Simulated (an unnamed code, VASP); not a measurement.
GaPt3 in VASP and in the unnamed code

The input INCAR:

```
  ALGO = Normal
  EDIFF = 1E-6
  EDIFFG = -0.005
  ENCUT = 600
  GGA = CA
  IBRION = 2
  ISIF = 3
  ISMEAR = 0
  LASPH = True
  LCHARG = False
  LREAL = False
  LWAVE = False
  NELM = 100
  NSW = 70
  PREC = Accurate
  SIGMA = 0.1
```

Contents of KPOINTS:

```
k-points
0
Gamma
  12 12 12
```

File POSCAR:

```
GaPt3
1.0
    3.9424667735      0.0000000000      0.0000000000
    0.0000000000      3.9424667735      0.0000000000
    0.0000000000      0.0000000000      3.9424667735
Ga Pt
1 3
Direct
    0.0000000000      0.0000000000      0.0000000000
    0.0000000000      0.5000000000      0.5000000000
    0.5000000000      0.5000000000      0.0000000000
    0.5000000000      0.0000000000      0.5000000000
```

Input for the unnamed code:

```yaml
crystal:
  lattice:
    - [3.9424667735, 0.0, 0.0]
    - [0.0, 3.9424667735, 0.0]
    - [0.0, 0.0, 3.9424667735]
  atoms:
    - { symbol: Ga, position: [0.0, 0.0, 0.0] }
    - { symbol: Pt, position: [0.0, 0.5, 0.5] }
    - { symbol: Pt, position: [0.5, 0.5, 0.0] }
    - { symbol: Pt, position: [0.5, 0.0, 0.5] }
basis:
  ecutwfc: 420
kpoints:
  mp_grid: { grid: [12, 12, 12] }
hamiltonian:
  xc: lda
scf:
  occupations: { method: gaussian, width: 0.1 }
output:
  forces: true
  stress: true
  eigenvalues: true
relax:
  adjacent_minimum: "off"
  f_tol: 0.005
  max_steps: 50
  cell: { stress_tol: 0.05 }
```

Alike in both runs: task relaxation of cell and atoms; functional LDA; k mesh 12 × 12 × 12; occupations gaussian, width 0.1 eV; no spin polarisation.

```csv
,VASP,unnamed code
version,VASP 6.6.1,unnamed code
potentials or method,"VASP PAW LDA potentials, release 64 (Ga_d, Pt)","scalar-relativistic, plane waves, PAW"
plane-wave cutoff (eV),600,420
valence electrons in the cell,43,67
```

|  | VASP | unnamed code | unnamed code less VASP |
| --- | --- | --- | --- |
| gap on the k mesh at the Fermi level, each at its own relaxed structure (eV) | none | none | - |
| relaxed volume (Å³/atom) | 14.47 | 14.42 | -0.052 |
| relaxed length of the cell vector where the two differ most in proportion (Å) | 3.868 | 3.864 | -0.0046 |

LDA's correlation is that of Perdew and Zunger in VASP and of Perdew and Wang (1992) in the unnamed code. A gap of «none» marks a metal or a gap that the smearing closes. VASP's potentials hold 43 valence electrons a cell and the unnamed code's 67, so a difference there can come from the potentials and not from the codes.

Neither program's run includes spin-orbit coupling.

Run times:

|  | VASP | unnamed code |
| --- | --- | --- |
| wall time | not given | 63 s |
| run on | 1 core | 1 thread |
| processor | Intel Xeon Platinum 8559C (Emerald Rapids) | Arm Neoverse V2 |
| launch command | `mpirun -np 1 vasp_std > vasp.out` | `dft run input.yaml --threads 1 --pin off --max-ram 2560MiB --backend cpu --events-out ev --progress --plain --runs-dir out` |

Each time is that of a single run on a shared host, so it is rough. The unnamed code's time covers its whole relaxation, of 6 steps. The unnamed code was a development build.
